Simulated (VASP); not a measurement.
# LiF: relaxation of cell and atoms with LDA

LiF:

```xyz
2
Lattice="1.9545 1.9545 0.0000 -1.9545 1.9545 0.0000 0.0000 1.9545 1.9545" Properties=species:S:1:pos:R:3 pbc="T T T"
Li    0.0000    0.0000    0.0000
F     0.0000    1.9545    0.0000
```

```
Program                : VASP 6.6.1
Task                   : relaxation of cell and atoms
Functional             : LDA
Potentials or basis    : VASP PAW LDA potentials, release 64 (Li_sv, F)
Cutoff                 : 750 eV
k mesh                 : 10 × 10 × 10
Occupations            : gaussian, width 0.01 eV
Spin                   : no spin polarisation
Target pressure        : 10 GPa
Dipole correction      : no
Further INCAR settings : ALGO = Normal; EDIFF = 1e-07; IBRION = 2; EDIFFG = -0.002; NSW = 100; ISIF = 3
```

The relaxed volume is 6.78 Å³/atom and the relaxed cell is a = 2.676 Å, b = 2.676 Å, c = 2.676 Å, α = 60.00°, β = 60.00°, γ = 90.00°. The space group after relaxing (to 0.1 Å) is Fm-3m (No. 225), the energy change on relaxing (the run minimises the enthalpy) is +18.5 meV/atom and the ionic steps are 5. The pressure after relaxing is 10.0 GPa and the band gap on the k mesh is 10.71 eV.

Step by step:
| step | energy change (eV) | largest force (eV/Å) | pressure (GPa) | volume (Å³) |
| --- | --- | --- | --- | --- |
| 1 | 0.0000 | 0.0000 | -0.56 | 14.93 |
| 2 | 0.0192 | 0.0000 | 6.92 | 13.89 |
| 3 | 0.0359 | 0.0000 | 9.85 | 13.57 |
| 4 | 0.0376 | 0.0000 | 10.09 | 13.55 |
| 5 | 0.0370 | 0.0000 | 10.02 | 13.55 |

Final structure:
```cif
data_structure
_symmetry_space_group_name_H-M 'P 1'
_symmetry_Int_Tables_number 1
_cell_length_a 2.6763
_cell_length_b 2.6763
_cell_length_c 2.6763
_cell_angle_alpha 60.000
_cell_angle_beta 60.000
_cell_angle_gamma 90.000
_cell_volume 13.55
loop_
_atom_site_label
_atom_site_type_symbol
_atom_site_fract_x
_atom_site_fract_y
_atom_site_fract_z
_atom_site_occupancy
Li1 Li 0.00000 0.00000 0.00000 1
F1 F 0.50000 0.50000 0.00000 1
```

Levels at points of the mesh, in eV from the valence-band top:
```csv
k point,band 3,band 4,band 5,band 6,band 7,band 8
"(0.00, 0.00, 0.00)",0.00,0.00,0.00,10.71,25.78,25.78
"(0.50, 0.00, 0.00)",-3.19,-0.30,-0.30,11.39,18.71,19.87
"(0.50, 0.50, 0.00)",-4.04,-1.35,-1.35,16.28,16.88,19.53
```

Wall time 41 s on 1 thread of Intel(R) Xeon(R) Processor (Emerald Rapids) (shared host), peak memory 0.14 GiB.

Caveat: the cell is relaxed towards a set pressure, so the run minimises the enthalpy, not the energy. LDA usually gives volumes a few per cent too small.
